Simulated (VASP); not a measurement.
Crystal: Be2C.

```
Be C
1.0
     0.01955    2.16049    2.16049
     2.16049    0.01955    2.16049
     2.18004    2.18004    0.00000
Be C
2 1
Direct
  0.74938 0.74938 0.75062
  0.25062 0.25062 0.24938
  0.00000 0.00000 0.00000
```

This cell differs from its parent crystal: shear xy strain +1.8%.

Base run:

| Property | Result |
| --- | --- |
| Program | VASP 6.6.1 |
| Functional | r2SCAN |
| Potentials or basis | VASP PAW PBE potentials, release 64 (Be, C) |
| Cutoff | 660 eV |
| k mesh | 10 × 10 × 10 |
| Occupations | gaussian, width 0.01 eV |
| Spin | no spin polarisation |

Its results: band gap on the k mesh 1.48 eV (least direct gap 4.41 eV); pressure 0.9 GPa.

Q: The run is repeated on the same cell with these changes: functional from r2SCAN to PBE; cutoff from 660 eV to 600 eV; occupations from gaussian, width 0.01 eV to fermi-dirac, width 0.02 eV. What comes out?

A: Band gap on the k mesh 1.12 eV (least direct gap 3.92 eV); pressure 1.4 GPa.

Caveats: the PAW data sets were made with another functional, which shifts forces and pressure a little (at least some runs).

A k mesh can miss the band edges.

Wall time of the runs with 3 atoms in the input: PBE single point, 30 s; r2SCAN single point, 3.3 min. They ran on one MPI rank of Intel Xeon Platinum 8259CL (Skylake/Cascade Lake). Launch command: `mpirun -np 1 vasp_std > vasp.out`. This isn't a like-for-like benchmark. The hosts were shared with other jobs, which can slow a run.
